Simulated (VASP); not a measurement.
# TiAg (P4/nmm) in VASP: further runs, part 2 of 2

VASP 6.6.1. Earlier steps stand in the parts before.

### 3 Single point, LDA, non-collinear spin, zero start, spin-orbit coupling

Contents of INCAR:

```
PREC = Accurate ; ENCUT = 500
EDIFF = 1E-6 ; ISMEAR = -1
SIGMA = 0.1 ; LREAL = F
LASPH = T ; NELM = 200
ALGO = Normal ; ISIF = 2
LWAVE = F ; LCHARG = T
MAGMOM = 0 0 0 0 0 0 0 0 0 0 0 0 ; LORBIT = 11
LSORBIT = T ; GGA_COMPAT = F
LORBMOM = T ; LMAXMIX = 4
LVHAR = T ; NBANDS = 60
```

Contents of KPOINTS:

```
Automatic mesh
0
Gamma
  6 6 3
  0.5 0.5 0.5
```

Contents of POSCAR:

```
TiAg
1.0
    2.9038121900      0.0000000000      0.0000000000
    0.0000000000      2.9038121900      0.0000000000
    0.0000000000      0.0000000000      8.1327029300
Ti Ag
2 2
Direct
    0.0000000000      0.5000000000      0.8834880000
    0.5000000000      0.0000000000      0.1165120000
    0.0000000000      0.5000000000      0.3732514000
    0.5000000000      0.0000000000      0.6267486000
```

Potentials or basis: VASP PAW LDA potentials, release 64 (Ti_sv, Ag).

On the command line:

```
> cat potpaw_LDA.64/Ti_sv/POTCAR potpaw_LDA.64/Ag/POTCAR > POTCAR
> mpirun -np 1 vasp_ncl > vasp.out
```

OUTCAR:

```text
PREC = Accurate
   ENCUT = 500
   EDIFF = 1E-6
   ISMEAR = -1
   LREAL = F
   LASPH = T
   NELM = 200
   ISIF = 2
   LORBIT = 11
   LSORBIT = T

 ion  position               nearest neighbor table
   1  0.000  0.500  0.883-   2 2.79   2 2.79   2 2.79   2 2.79   4 2.93   4 2.93   4 2.93   4 2.93

   2  0.500  0.000  0.117-   1 2.79   1 2.79   1 2.79   1 2.79   3 2.93   3 2.93   3 2.93   3 2.93

   3  0.000  0.500  0.373-   4 2.91   4 2.91   4 2.91   4 2.91   2 2.93   2 2.93   2 2.93   2 2.93

   4  0.500  0.000  0.627-   3 2.91   3 2.91   3 2.91   3 2.91   1 2.93   1 2.93   1 2.93   1 2.93

  LATTYP: Found a simple tetragonal cell.
 ALAT       =     2.9038121900
 C/A-ratio  =     2.8006986671

  Lattice vectors:

 A1 = (   2.9038121900,   0.0000000000,   0.0000000000)
 A2 = (   0.0000000000,   2.9038121900,   0.0000000000)
 A3 = (   0.0000000000,   0.0000000000,   8.1327029300)

Analysis of symmetry for initial positions (statically):
=====================================================================
 Subroutine PRICEL returns:
 Original cell was already a primitive cell.

 Routine SETGRP: Setting up the symmetry group for a
 simple tetragonal supercell.

 Subroutine GETGRP returns: Found 16 space group operations
 (whereof  8 operations were pure point group operations)
 out of a pool of 16 trial point group operations.

The static configuration has the point symmetry D_2d.
 The point group associated with its full space group is D_4h.

Analysis of symmetry for dynamics (positions and initial velocities):
=====================================================================
 Subroutine PRICEL returns:
 Original cell was already a primitive cell.

 Routine SETGRP: Setting up the symmetry group for a
 simple tetragonal supercell.

 Subroutine GETGRP returns: Found 16 space group operations
 (whereof  8 operations were pure point group operations)
 out of a pool of 16 trial point group operations.

The dynamic configuration has the point symmetry D_2d.
[... 947 lines left out ...]
 ----------------------------------------
  1        -0.000  -0.000  -0.000
  2         0.000   0.000   0.000
  3        -0.000  -0.000  -0.000
  4        -0.000  -0.000  -0.000
 ----------------------------------------
           -0.000  -0.000  -0.000

 orbital moment (z)

 # of ion     p       d       tot
 ----------------------------------------
  1         0.000  -0.000  -0.000
  2         0.000  -0.000  -0.000
  3         0.000   0.000   0.000
  4         0.000   0.000   0.000
 ----------------------------------------
            0.000   0.000   0.000

 Spin-Orbit-Coupling matrix elements

 Ion:    1  E_soc:     -0.0112825
 l=   1
     0.0000000    -0.0017894    -0.0018170
    -0.0017894     0.0000000    -0.0017894
    -0.0018170    -0.0017894     0.0000000
 l=   2
     0.0000000    -0.0000092     0.0000000    -0.0000092    -0.0000848
    -0.0000092     0.0000000    -0.0000466    -0.0000085    -0.0000202
     0.0000000    -0.0000466     0.0000000    -0.0000466     0.0000000
    -0.0000092    -0.0000085    -0.0000466     0.0000000    -0.0000202
    -0.0000848    -0.0000202     0.0000000    -0.0000202     0.0000000
 l=   3
     0.0000000     0.0000000     0.0000000     0.0000000     0.0000000     0.0000000     0.0000000
     0.0000000     0.0000000     0.0000000     0.0000000     0.0000000     0.0000000     0.0000000
     0.0000000     0.0000000     0.0000000     0.0000000     0.0000000     0.0000000     0.0000000
     0.0000000     0.0000000     0.0000000     0.0000000     0.0000000     0.0000000     0.0000000
[... 49 lines left out ...]
 l=   2
     0.0000000    -0.0014111     0.0000000    -0.0014111    -0.0059043
    -0.0014111     0.0000000    -0.0043534    -0.0015256    -0.0015753
     0.0000000    -0.0043534     0.0000000    -0.0043534     0.0000000
    -0.0014111    -0.0015256    -0.0043534     0.0000000    -0.0015753
    -0.0059043    -0.0015753     0.0000000    -0.0015753     0.0000000
 l=   3
     0.0000000     0.0000000     0.0000000     0.0000000     0.0000000     0.0000000     0.0000000
     0.0000000     0.0000000     0.0000000     0.0000000     0.0000000     0.0000000     0.0000000
     0.0000000     0.0000000     0.0000000     0.0000000     0.0000000     0.0000000     0.0000000
     0.0000000     0.0000000     0.0000000     0.0000000     0.0000000     0.0000000     0.0000000
     0.0000000     0.0000000     0.0000000     0.0000000     0.0000000     0.0000000     0.0000000
     0.0000000     0.0000000     0.0000000     0.0000000     0.0000000     0.0000000     0.0000000
     0.0000000     0.0000000     0.0000000     0.0000000     0.0000000     0.0000000     0.0000000

 total charge

# of ion       s       p       d       tot
------------------------------------------
    1        2.240   6.117   1.894  10.252
    2        2.240   6.117   1.894  10.252
    3        0.494   0.332   9.089   9.916
    4        0.494   0.332   9.089   9.916
--------------------------------------------------
tot          5.469  12.900  21.968  40.336

 magnetization (x)

# of ion       s       p       d       tot
------------------------------------------
    1       -0.000   0.000   0.000  -0.000
    2        0.000   0.000   0.000   0.000
    3        0.000   0.000   0.000   0.000
    4        0.000   0.000   0.000   0.000
--------------------------------------------------
tot          0.000   0.000   0.000   0.000

 magnetization (y)

# of ion       s       p       d       tot
------------------------------------------
    1        0.000   0.000   0.000   0.000
    2        0.000   0.000   0.000   0.000
    3        0.000  -0.000   0.000   0.000
    4        0.000  -0.000   0.000  -0.000
--------------------------------------------------
tot          0.000  -0.000   0.000   0.000

 magnetization (z)

# of ion       s       p       d       tot
------------------------------------------
    1        0.000   0.000   0.000   0.000
    2        0.000   0.000   0.000   0.000
    3        0.000   0.000   0.000   0.000
    4        0.000   0.000   0.000   0.000
--------------------------------------------------
tot          0.000   0.000   0.000   0.000
```

OSZICAR:

```text
N       E                     dE             d eps       ncg     rms          rms(c)
DAV:   1     0.556120197447E+03    0.55612E+03   -0.21824E+04  1440   0.174E+03
DAV:   2     0.333661794731E+02   -0.52275E+03   -0.50382E+03  1440   0.520E+02
DAV:   3    -0.217989188630E+02   -0.55165E+02   -0.52066E+02  1944   0.152E+02
DAV:   4    -0.285017362629E+02   -0.67028E+01   -0.66055E+01  2152   0.459E+01
DAV:   5    -0.288769666014E+02   -0.37523E+00   -0.37481E+00  1968   0.934E+00    0.145E+01
DAV:   6    -0.252357288717E+02    0.36412E+01   -0.14740E+01  1640   0.335E+01    0.793E+00
DAV:   7    -0.250912306543E+02    0.14450E+00   -0.27162E+00  1856   0.133E+01    0.284E+00
DAV:   8    -0.250509678774E+02    0.40263E-01   -0.41070E-01  1776   0.523E+00    0.217E+00
DAV:   9    -0.250414082902E+02    0.95596E-02   -0.40105E-02  1792   0.206E+00    0.464E-01
DAV:  10    -0.250420988708E+02   -0.69058E-03   -0.11214E-02  1904   0.633E-01    0.153E-01
DAV:  11    -0.250422843667E+02   -0.18550E-03   -0.98990E-04  2032   0.189E-01    0.878E-02
DAV:  12    -0.250423546291E+02   -0.70262E-04   -0.82404E-05  1904   0.725E-02    0.508E-02
DAV:  13    -0.250423758283E+02   -0.21199E-04   -0.65275E-05  2116   0.691E-02    0.161E-02
DAV:  14    -0.250423801510E+02   -0.43227E-05   -0.26603E-05  1832   0.321E-02    0.347E-03
DAV:  15    -0.250423801576E+02   -0.66157E-08   -0.12784E-06  1168   0.940E-03
   1 F= -.25042380E+02 E0= -.25013814E+02  d E =-.571314E-01  mag=    -0.0000    -0.0000    -0.0000
```

stdout:

```text
POSCAR found type information on POSCAR TiAg
 POSCAR found :  2 types and       4 ions
 scaLAPACK will be used
 LDA part: xc-table for (Slater(with rela. corr.)+CA(PZ))
 , standard interpolation
 POSCAR, INCAR and KPOINTS ok, starting setup
 FFT: planning ... GRIDC
 FFT: planning ... GRID_SOFT
 FFT: planning ... GRID
 WAVECAR not read
 entering main loop
```

Wall time 2.2 min (1 thread of Intel Xeon 8481C, shared host); peak memory 0.29 GiB.

What came out:

```
Free energy                                           : -25.0424 eV
Pressure                                              : -8.1 GPa
Largest force                                         : 0.109 eV/Å
Net moment                                            : 0.00 μB per cell
Valence electrons inside the program's atomic spheres : Ti 10.25; Ag 9.92
```

Forces on the atoms (eV/Å):
```
Ti   0.000  0.000  0.109
Ti   0.000  0.000 -0.109
Ag   0.000  0.000 -0.021
Ag   0.000  0.000  0.021
```

Moments on the atoms (μB; x, y, z):
```
Ti  0.00 0.00 0.00
Ti  0.00 0.00 0.00
Ag  0.00 0.00 0.00
Ag  0.00 0.00 0.00
```

Caveat: the k points lie up to 0.36 Å⁻¹ apart.
